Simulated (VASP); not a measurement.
Input of a VASP 6.6.1 run:

INCAR

```
SYSTEM = BaF2
PREC = Accurate
ENCUT = 1350
EDIFF = 1E-6
ISMEAR = 0
SIGMA = 0.05
LREAL = .FALSE.
LASPH = .TRUE.
NELM = 120
ALGO = Normal
ISIF = 2
LWAVE = .FALSE.
LCHARG = .FALSE.
GGA = PE
NBANDS = 19
GGA_COMPAT = .FALSE.
```

Contents of KPOINTS:

```
Automatic mesh
0
G
  6 6 6
  0 0 0
```

The input POSCAR:

```
BaF2
1.0
    0.0000000000      3.1000500000      3.1000500000
    3.1000500000      0.0000000000      3.1000500000
    3.1000500000      3.1000500000      0.0000000000
Ba F
1 2
Direct
   -0.0362897373     -0.0362897373      0.0362897373
    0.2500000000      0.2500000000      0.2500000000
    0.7500000000      0.7500000000      0.7500000000
```

Potentials or basis: VASP PAW PBE potentials, release 64 (Ba_sv, F_h).

Command:

```bash
$ cat potpaw_PBE.64/Ba_sv/POTCAR potpaw_PBE.64/F_h/POTCAR > POTCAR
$ mpirun -np 1 vasp_std > vasp.out
```

(1) Estimate the pressure.

(2) Estimate the band gap on the k mesh.

## Answers

(1) 3.4 GPa.

(2) 6.78 eV (least direct gap 6.85 eV).

Caveat: the cell differs from its parent crystal (atom 1 (Ba) moved by (+0.000, -0.225) A along [1 1 0] and z); the cell stands under pressure; spin-orbit coupling is left out, which moves the levels of the heavy elements.

The PBE single point behind this (3 atoms in its input) needed 2.4 min (wall time) on one MPI rank of Intel Xeon Platinum 8259CL (Skylake/Cascade Lake). The host was shared with other jobs, which can slow a run.
